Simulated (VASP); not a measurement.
Input of a VASP 6.6.1 run:

File INCAR:

```
SYSTEM = ScGa2N3
  PREC = Accurate
  ENCUT = 600
  EDIFF = 1E-6
  ISMEAR = 0
  SIGMA = 0.15
  LREAL = .FALSE.
  LASPH = .TRUE.
  NELM = 120
  ALGO = Normal
  ISIF = 2
  LWAVE = .FALSE.
  LCHARG = .TRUE.
  GGA = PE
  LELF = .TRUE.
  LVHAR = .TRUE.
  NBANDS = 35
  GGA_COMPAT = .FALSE.
```

The input KPOINTS:

```
Automatic mesh
0
G
  3 3 3
  0 0 0
```

File POSCAR:

```
ScGa2N3
1.0
    5.4616650023      0.0000000000      0.0000000000
    0.0000000000      5.4616650023      0.0000000000
    0.0000000000      0.0000000000      5.2402148540
Sc Ga N
1 2 3
Direct
    0.0000000000      0.0000000000      0.0000000000
    0.0000000000      0.5000000000      0.0000000000
    0.5000000000      0.0000000000      0.0000000000
    0.0000000000      0.0000000000      0.6093482876
    0.0000000000      0.0000000000      0.3906517124
    0.5000000000      0.5000000000      0.5000000000
```

Potentials or basis: VASP PAW PBE potentials, release 64 (Sc_sv, Ga_d, N).

Command:

```console
$ cat potpaw_PBE.64/Sc_sv/POTCAR potpaw_PBE.64/Ga_d/POTCAR potpaw_PBE.64/N/POTCAR > POTCAR
$ mpirun -np 1 vasp_std > vasp.out
```

(1) What does it give for the largest force?

(2) What does it give for the band gap on the k mesh?

(3) Estimate the pressure.

Results:

(1) 0.818 eV/Å.

(2) zero (bands 26 and 27 overlap by 0.16 eV).

(3) 0.4 GPa.

Caveat: the k points lie up to 0.40 Å⁻¹ apart; the standard files for N, O and F lose accuracy on very short bonds; semilocal functionals underestimate gaps, and a narrow one can read as zero.

Run time: the PBE single point behind this (6 atoms in its input) took 58 s of wall time on one MPI rank of Intel Xeon (Emerald Rapids). The host was shared with other jobs, which can slow a run.
